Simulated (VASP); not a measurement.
The system is CrCuO2.

```xyz
4
Lattice="1.4867 0.8583 5.7000 -1.4867 0.8583 5.7000 0.0000 -1.7167 5.7000" Properties=species:S:1:pos:R:3 pbc="T T T"
Cr    0.0000    0.0000    8.5500
Cu    0.0000    0.0000    0.0000
O     0.0000    0.0000    1.8454
O     0.0000    0.0000   15.2546
```

Program: VASP 6.6.1. Alike in all runs: task single point; level PBEsol; potentials or basis VASP PAW PBE potentials, release 64 (Cr_pv, Cu, O); cell as given; k mesh 11 × 11 × 11; cutoff (eV) 600; smearing fermi-dirac 0.08 eV.

Order these runs on this cell by their pressure, lowest first.
A. spin collinear, ferromagnetic start; fixed moment (μB) 3.3
B. spin collinear, zero start; fixed moment (μB) 0.0
C. spin collinear, ferromagnetic start; fixed moment (μB) 2.1

B (-11.0 GPa), C (-6.8 GPa), A (-1.2 GPa).

Caveats: the PAW data sets were made with another functional, which shifts forces and pressure a little; the total moment is fixed, so each spin has its own Fermi level and the state may be an excited one (at least some runs); the stress differs along the axes, from -9 to -3 GPa (at least some runs); the stress differs along the axes, from -16 to -0 GPa (at least some runs); the total moment is fixed, so each spin has its own Fermi level (at least some runs).

Timing: 3 timed runs behind this (PBEsol single point; inputs of 4 atoms) took 14 to 33 min of wall time each, on one MPI rank of various AMD EPYC and Intel Xeon processors. Launch command: `mpirun -np 1 vasp_std > vasp.out`. The hosts were shared with other jobs, which can slow a run.
